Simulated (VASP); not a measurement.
Si:

```
Si
1.0
     0.00000    2.65990    4.64324
     2.42227    0.00000    4.64324
     2.42227    2.65990    0.00000
Si
4
Direct
  0.72739 0.27261 0.72739
  0.27261 0.72739 0.27261
  0.77977 0.77977 0.22023
  0.22023 0.22023 0.77977
```

Base run:

```yaml
Program: VASP 6.6.1
Functional: PBE
Potentials_or_basis: VASP PAW PBE potentials, release 64 (Si)
Cutoff: 500 eV
k_mesh: 8 × 8 × 8
Occupations: methfessel-paxton, width 0.1 eV
Spin: no spin polarisation
```

Its results: band gap on the k mesh zero (bands 8 and 9 overlap by 3.75 eV); pressure 3.3 GPa; largest force 0.115 eV/Å.

The run is repeated on the same cell with these changes: k mesh from 8 × 8 × 8 to 4 × 4 × 4. What comes out?

Band gap on the k mesh zero (bands 8 and 9 overlap by 3.02 eV); pressure 3.9 GPa; largest force 0.190 eV/Å.

Caveats: some runs use coarse meshes; the cell stands under pressure (at least some runs).

Time and hardware: of two timed runs behind this (PBE single point; inputs of 4 atoms), the shorter took 13 s of wall time and the longer 50 s, on one MPI rank of Intel Xeon Platinum 8488C (Sapphire Rapids). The hosts were shared, so the times are rough.
